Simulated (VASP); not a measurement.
# TiO2: single point with PBE

Crystal: TiO2.

```
Ti O
1.0
     4.59685    0.00000    0.00000
     0.00000    4.59685    0.00000
     0.00000    0.00000    2.95350
Ti O
2 4
Direct
  0.00000 0.00000 0.00000
  0.50000 0.50000 0.50000
  0.30464 0.30464 0.00000
  0.19536 0.80464 0.50000
  0.69536 0.69536 0.00000
  0.80464 0.19536 0.50000
```

| Property | Result |
| --- | --- |
| Program | VASP 6.6.1 |
| Task | single point |
| Functional | PBE |
| Potentials or basis | VASP PAW PBE potentials, release 64 (Ti_sv, O) |
| Cutoff | 520 eV |
| k mesh | 6 × 6 × 8 |
| Occupations | fermi-dirac, width 0.02 eV |
| Spin | no spin polarisation |

| Quantity | Value |
| --- | --- |
| Pressure | 5.9 GPa |
| Largest force | 0.081 eV/Å |
| Band gap on the k mesh | 1.86 eV |

Forces on the atoms (eV/Å):
```
Ti   0.000  0.000  0.000
Ti   0.000  0.000  0.000
O   -0.058 -0.058  0.000
O    0.058 -0.058  0.000
O    0.058  0.058  0.000
O   -0.058  0.058  0.000
```

Levels at points of the mesh, in eV from the valence-band top:
```tsv
k point	band 20	band 21	band 22	band 23	band 24	band 25	band 26	band 27	band 28	band 29
(0.00, 0.00, 0.00)	-1.97	-0.70	-0.45	-0.45	0.00	1.86	2.16	2.40	2.50	2.50
(0.50, 0.00, 0.00)	-3.05	-1.63	-1.63	-0.74	-0.74	2.53	2.53	3.02	3.02	3.56
(0.50, 0.50, 0.00)	-2.19	-1.30	-1.30	-1.06	-1.06	1.90	1.90	2.52	2.52	3.83
(0.00, 0.00, 0.50)	-2.76	-2.36	-2.36	-1.43	-1.43	2.96	2.96	3.18	3.18	3.66
(0.50, 0.00, 0.50)	-2.37	-2.04	-2.04	-1.04	-1.04	1.90	1.90	3.20	3.20	3.91
(0.50, 0.50, 0.50)	-2.74	-1.28	-1.28	-0.67	-0.67	2.59	2.59	3.21	3.21	3.22
```

Run time: 54 s on 1 thread of Intel(R) Xeon(R) Platinum 8488C (Sapphire Rapids), on a shared host, peak memory 0.22 GiB.

Caveat: the cell stands under pressure. A k mesh can miss the band edges.
